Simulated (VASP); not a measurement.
# Lu2AlSiGe (P1) in VASP: single point with r2SCAN

Aim: the single point of Lu2AlSiGe with r2SCAN.

Everything below comes from runs of VASP 6.6.1. Logs are shortened: lines on timing, memory, paths and dates and some standing lists are left out, and cuts for length are marked.

## (1) The cell of the first run

The typed cell holds 5 atoms: a = 3.933 Å, b = 5.533 Å, c = 5.342 Å, α = 77.90°, β = 109.58°, γ = 70.57°.

## (2) Single point, r2SCAN

Contents of POSCAR:

```
Lu2AlSiGe
1.0
    0.0129000000      0.1047770000      3.9319450000
    4.2899650000     -2.9293290000      1.9054030000
    4.1669640000      2.7656760000     -1.8782670000
Lu Ge Si Al
2 1 1 1
Direct
    0.4503840000      0.7091940000      0.6619930000
    0.5593500000      0.2766080000      0.3199420000
    0.8360190000      0.7083690000      0.3089040000
    0.2837610000      0.2981760000      0.7388590000
    0.0480750000      0.9953630000      0.0429450000
```

Contents of INCAR.step1:

```
ALGO = Normal
EDIFF = 1E-5
ENCUT = 580
GGA = PE
GGA_COMPAT = False
ISMEAR = -1
LASPH = True
LCHARG = False
LREAL = False
LWAVE = True
NBANDS = 44
NELM = 120
PREC = Accurate
SIGMA = 0.1028
```

Contents of INCAR.step2:

```
ALGO = Normal
EDIFF = 1E-6
ENCUT = 580
GGA_COMPAT = False
ISIF = 2
ISMEAR = -1
ISTART = 1
LASPH = True
LCHARG = True
LELF = True
LMIXTAU = True
LREAL = False
LVHAR = True
LWAVE = False
METAGGA = R2SCAN
NBANDS = 44
NELM = 120
PREC = Accurate
SIGMA = 0.1028
```

Contents of KPOINTS:

```
Automatic mesh
0
Gamma
  5 4 4
  0 0 0.5
```

Potentials or basis: VASP PAW PBE potentials, release 64 (Lu, Ge_d, Si, Al).

On the command line:

```console
$ cat potpaw_PBE.64/Lu/POTCAR potpaw_PBE.64/Ge_d/POTCAR potpaw_PBE.64/Si/POTCAR potpaw_PBE.64/Al/POTCAR > POTCAR
$ cp INCAR.step1 INCAR
$ mpirun -np 1 vasp_std > vasp.out
$ cp INCAR.step2 INCAR
$ mpirun -np 1 vasp_std > vasp.out
```

OUTCAR:

```text
EDIFF = 1E-6
   ENCUT = 580
   ISIF = 2
   ISMEAR = -1
   ISTART = 1
   LASPH = True
   LREAL = False
   METAGGA = R2SCAN
   NELM = 120
   PREC = Accurate

 ion  position               nearest neighbor table
   1  0.450  0.709  0.662-   3 2.52   4 2.56   3 2.79   5 2.93   4 3.14   4 3.25   3 3.27   2 3.31
                             5 3.32   2 3.39   2 3.52   5 3.54   5 3.58   2 3.61
   2  0.559  0.277  0.320-   4 2.80   4 2.89   3 2.93   3 2.99   3 3.02   5 3.03   4 3.03   5 3.12
                             1 3.31   1 3.39   5 3.40   5 3.50   1 3.52   1 3.61
   3  0.836  0.708  0.309-   5 2.44   4 2.44   1 2.52   5 2.64   1 2.79   2 2.93   2 2.99   2 3.02
                             1 3.27
   4  0.284  0.298  0.739-   3 2.44   1 2.56   5 2.59   5 2.68   2 2.80   2 2.89   2 3.03   1 3.14
                             1 3.25
   5  0.048  0.995  0.043-   3 2.44   4 2.59   3 2.64   4 2.68   1 2.93   2 3.03   2 3.12   1 3.32
                             2 3.40   2 3.50   1 3.54   1 3.58

  LATTYP: Found a triclinic cell.
 ALAT       =     7.7825042809
 B/A-ratio  =     0.5054108283
 C/A-ratio  =     1.0868681247
 COS(alpha) =     0.0059705807
 COS(beta)  =     0.5622114074
 COS(gamma) =     0.7419355414

  Lattice vectors:

 A1 = (  -4.3028650000,   2.8245520000,  -5.8373480000)
 A2 = (  -0.0129000000,  -0.1047770000,  -3.9319450000)
 A3 = (  -8.4569290000,   0.1636530000,  -0.0271360000)

Analysis of symmetry for initial positions (statically):
=====================================================================
 Subroutine PRICEL returns:
 Original cell was already a primitive cell.

 Routine SETGRP: Setting up the symmetry group for a
 triclinic supercell.

 Subroutine GETGRP returns: Found  1 space group operations
 (whereof  1 operations were pure point group operations)
 out of a pool of  2 trial point group operations.

The static configuration has the point symmetry C_1 .

Analysis of symmetry for dynamics (positions and initial velocities):
=====================================================================
 Subroutine PRICEL returns:
 Original cell was already a primitive cell.

 Routine SETGRP: Setting up the symmetry group for a
 triclinic supercell.

 Subroutine GETGRP returns: Found  1 space group operations
 (whereof  1 operations were pure point group operations)
 out of a pool of  2 trial point group operations.

The dynamic configuration has the point symmetry C_1 .

 Subroutine INISYM returns: Found  1 space group operations
 (whereof  1 operations are pure point group operations),
 and found     1 'primitive' translations

----------------------------------------------------------------------------------------

                                     Primitive cell

  volume of cell :      96.3253

  direct lattice vectors                    reciprocal lattice vectors
     0.012900000  0.104777000  3.931945000     0.002411981  0.166077379  0.249893576
     4.289965000 -2.929329000  1.905403000     0.114936477 -0.170344770  0.004162198
     4.166964000  2.765676000 -1.878267000     0.121646221  0.174858890 -0.005058674

  length of vectors
     3.933361935  5.533112025  5.342325302     0.300057182  0.205536026  0.213070469

  position of ions in fractional coordinates (direct lattice)
     0.450384000  0.709194000  0.661993000
     0.559350000  0.276608000  0.319942000
     0.836019000  0.708369000  0.308904000
     0.283761000  0.298176000  0.738859000
     0.048075000  0.995363000  0.042945000

  ion indices of the primitive-cell ions
   primitive index   ion index
                 1           1
                 2           2
                 3           3
                 4           4
                 5           5

----------------------------------------------------------------------------------------

 KPOINTS: Automatic mesh

Automatic generation of k-mesh.
 Grid dimensions read from file:
 generate k-points for:    5    4    4

 Generating k-lattice:

  Cartesian coordinates                     Fractional coordinates (reciprocal lattice)
     0.000482396  0.033215476  0.049978715     0.200000000 -0.000000000  0.000000000
     0.028734119 -0.042586192  0.001040549     0.000000000  0.250000000  0.000000000
     0.030411555  0.043714723 -0.001264668     0.000000000 -0.000000000  0.250000000

  Length of vectors
     0.060011436  0.051384007  0.053267617

  Shift w.r.t. Gamma in fractional coordinates (k-lattice)
     0.000000000  0.000000000  0.500000000

 Subroutine IBZKPT returns following result:
 ===========================================

 Found     40 irreducible k-points:

 Following reciprocal coordinates:
            Coordinates               Weight
  0.000000 -0.000000  0.125000      2.000000
  0.200000 -0.000000  0.125000      2.000000
  0.400000  0.000000  0.125000      2.000000
 -0.400000 -0.000000  0.125000      2.000000
 -0.200000  0.000000  0.125000      2.000000
  0.000000  0.250000  0.125000      2.000000
[... 16 lines left out ...]
  0.400000 -0.000000  0.375000      2.000000
 -0.400000 -0.000000  0.375000      2.000000
 [... further k-points ...]
   k-points           NKPTS =     40   k-points in BZ     NKDIM =     40   number of bands    NBANDS=     44
   number of dos      NEDOS =    301   number of ions     NIONS =      5
   total plane-waves  NPLWV =  64512
   dimension x,y,z NGX =    32 NGY =   48 NGZ =   42
   dimension x,y,z NGXF=    64 NGYF=   96 NGZF=   84
   ions per type =               2   1   1   1
   NGX,Y,Z   is equivalent  to a cutoff of  13.52, 14.42, 13.07 a.u.
   NGXF,Y,Z  is equivalent  to a cutoff of  27.05, 28.84, 26.14 a.u.
 SYSTEM =  unknown system
   PREC   = accura    normal or accurate (medium, high low for compatibility)
   ISTART =      1    job   : 0-new  1-cont  2-samecut
   ICHARG =      0    charge: 1-file 2-atom 10-const
   ISPIN  =      1    spin polarized calculation?
   LNONCOLLINEAR =      F non collinear calculations
   LSORBIT =      F    spin-orbit coupling
   LASPH  =      T    aspherical Exc in radial PAW
   ENCUT  =  580.0 eV  42.63 Ry    6.53 a.u.   7.72 10.87 10.49*2*pi/ulx,y,z
   NELM   =    120;   NELMIN=  2; NELMDL=  0     # of ELM steps
   EDIFF  = 0.1E-05   stopping-criterion for ELM
   LREAL  =      F    real-space projection
   EDIFFG = 0.1E-04   stopping-criterion for IOM
   NSW    =      0    number of steps for IOM
   IBRION =     -1    ionic relax: 0-MD 1-quasi-New 2-CG
   NFREE  =      0    steps in history (QN), initial steepest desc. (CG)
   ISIF   =      2    stress and relaxation
   ISYM   =      2    0-nonsym 1-usesym 2-fastsym
   POTIM  = 0.5000    time-step for ionic-motion
   TEBEG  =    0.0;   TEEND  =   0.0 temperature during run
   PSTRESS=    0.0 pullay stress
   NELECT =      71.0000    total number of electrons
   NUPDOWN=      -1.0000    fix difference up-down
   EMIN   =  10.00;   EMAX   =-10.00  energy-range for DOS
   EFERMI =   0.00;   METHOD = LEGACY
   ISMEAR =    -1;   SIGMA  =   0.10  broadening in eV -4-tet -1-fermi 0-gaus
   EFERMI_NEDOS =   21; number of points for ismear=-14 and -15
   IALGO  =     38    algorithm
   IMIX   =      4    mixing-type and parameters
     AMIX     =   0.40;   BMIX     =  1.00
     AMIX_MAG =   1.60;   BMIX_MAG =  1.00
  volume/ion in A,a.u.               =      19.27       130.01
  Fermi-wavevector in a.u.,A,eV,Ry     =   1.478816  2.794558 29.754549  2.186898
  Thomas-Fermi vector in A             =   2.593051
   LORBIT       =      0    0 simple, 1 ext, 2 COOP (PROOUT), +10 PAW based schemes
   METAGGA = R2SCAN    functional components
   LHFCALC =     F    Hartree Fock is set to
   AEXX    =    0.0000 exact exchange contribution
   IVDW    =     0    specifies the selected vdW correction
   LEPSILON=     F    determine dielectric tensor
   LRPA    =     F    only Hartree local field effects (RPA)
 non-spin polarized calculation
  energy-cutoff  :      580.00
  volume of cell :       96.33
 maximum number of plane-waves:      3072
   NGX = 15   NGY = 21   NGZ = 21

 number of electron      71.0000000 magnetization

 Free energy of the ion-electron system (eV)
  ---------------------------------------------------
  ext. energy  EPLUGINS =         0.00000000
  ---------------------------------------------------
  free energy    TOTEN  =      -107.82405173 eV

  energy without entropy =     -107.75661588  energy(sigma->0) =     -107.79033380

 E-fermi :   5.4783     XC(G=0): -12.1608

 val. band max:        5.4539557834   @ k =  -0.0000  -0.2500   0.1250
 cond. band min:       5.4873135141   @ k =   0.0000  -0.0000   0.3750
 fundamental gap:      0.0333577308
 Fermi energy:         5.4783152983

 k-point     1 :       0.0000   -0.0000    0.1250
  band No.  band energies     occupation
      1     -52.0673      2.00000
      2     -52.0432      2.00000
      3     -22.3179      2.00000
      4     -22.2577      2.00000
      5     -22.1661      2.00000
      6     -22.0733      2.00000
[... 36 lines left out ...]
     43      10.4689      0.00000
     44      10.6601      0.00000

 k-point     2 :       0.2000   -0.0000    0.1250
  band No.  band energies     occupation
      1     -52.0641      2.00000
      2     -52.0452      2.00000
      3     -22.3339      2.00000
      4     -22.2299      2.00000
      5     -22.1965      2.00000
      6     -22.0950      2.00000
[... 36 lines left out ...]
     43      10.1697      0.00000
     44      11.0054      0.00000

 k-point     3 :       0.4000    0.0000    0.1250
  band No.  band energies     occupation
      1     -52.0588      2.00000
      2     -52.0484      2.00000
      3     -22.3655      2.00000
      4     -22.2384      2.00000
      5     -22.2130      2.00000
      6     -22.1026      2.00000
[... 36 lines left out ...]
     43      10.4670      0.00000
     44      10.7675      0.00000

 k-point     4 :      -0.4000   -0.0000    0.1250
  band No.  band energies     occupation
      1     -52.0597      2.00000
      2     -52.0476      2.00000
      3     -22.3595      2.00000
      4     -22.2275      2.00000
      5     -22.2088      2.00000
      6     -22.1141      2.00000
[... 882 lines left out ...]
     43      10.3263      0.00000
     44      11.2416      0.00000

 k-point    23 :       0.4000   -0.0000    0.3750
  band No.  band energies     occupation
      1     -52.0572      2.00000
      2     -52.0500      2.00000
      3     -22.3614      2.00000
      4     -22.2348      2.00000
      5     -22.1869      2.00000
      6     -22.1032      2.00000
[... 36 lines left out ...]
     43      10.4900      0.00000
     44      11.2898      0.00000

 k-point    24 :      -0.4000   -0.0000    0.3750
  band No.  band energies     occupation
      1     -52.0583      2.00000
      2     -52.0489      2.00000
      3     -22.3557      2.00000
      4     -22.2182      2.00000
      5     -22.1856      2.00000
      6     -22.1209      2.00000
[... 36 lines left out ...]
     43      10.7837      0.00000
     44      11.0658      0.00000

 [... further k-points ...]
[... 5 lines left out ...]
  --------------------------------------------------------------------------------------
  -------------------------------------------------------------------------------------
  Total        3.0424434      3.3886486      6.3672423      0.7475071     -1.4282967      2.1353211
  in kB       50.6049421     56.3633706    105.9063016     12.4332805    -23.7568508     35.5167826
  external PRESSURE =      70.9582047 kB  Pullay stress =       0.0000000 kB

 VOLUME and BASIS-vectors are now :
 -----------------------------------------------------------------------------
  energy-cutoff  :      580.00
  volume of cell :       96.33
      direct lattice vectors                 reciprocal lattice vectors
     0.012900000  0.104777000  3.931945000     0.002411981  0.166077379  0.249893576
     4.289965000 -2.929329000  1.905403000     0.114936477 -0.170344770  0.004162198
     4.166964000  2.765676000 -1.878267000     0.121646221  0.174858890 -0.005058674

 POSITION                                       TOTAL-FORCE (eV/Angst)
 -----------------------------------------------------------------------------------
      5.80673     -0.19941      1.87879         4.148049      1.110583      3.086096
      2.52704      0.13319      2.12545        -0.250253     -0.176983     -0.131610
      4.33685     -1.13312      4.05670        -1.943994     -1.030837     -1.990452
      4.36162      1.19972      0.29610        -1.309755      1.458578     -1.867786
      4.44964     -2.79194      2.00493        -0.644047     -1.361341      0.903751
 -----------------------------------------------------------------------------------
    total drift:                                0.004706      0.001032     -0.010053

  FREE ENERGIE OF THE ION-ELECTRON SYSTEM (eV)
  ---------------------------------------------------
  free  energy   TOTEN  =      -107.8240517314 eV

  energy  without entropy=     -107.7566158762  energy(sigma->0) =     -107.79033380
```

Run time: 11 min. Hardware: 1 thread of Intel Xeon 8259CL, shared host; peak memory 0.41 GiB.

What came out:

* Free energy: -107.8241 eV
* Pressure: 7.1 GPa
* Largest force: 5.288 eV/Å
* Band gap on the k mesh: zero (an odd number of electrons rules out a gap without spin polarisation)

Forces on the atoms (eV/Å):
```
Lu   4.148  1.111  3.086
Lu  -0.250 -0.177 -0.132
Ge  -1.944 -1.031 -1.990
Si  -1.310  1.459 -1.868
Al  -0.644 -1.361  0.904
```

Stress tensor (GPa, compression positive):
```
 5.06  1.24  3.55
 1.24  5.64 -2.38
 3.55 -2.38 10.59
```

Caveat: the k points lie up to 0.37 Å⁻¹ apart, too coarse for converged energies and pressures of a metal; the PAW data sets were made with another functional, which shifts forces and pressure a little; spin-orbit coupling is left out, which moves the levels of the heavy elements.

The gap in the log of VASP goes by the Fermi energy; the results here count the filled bands.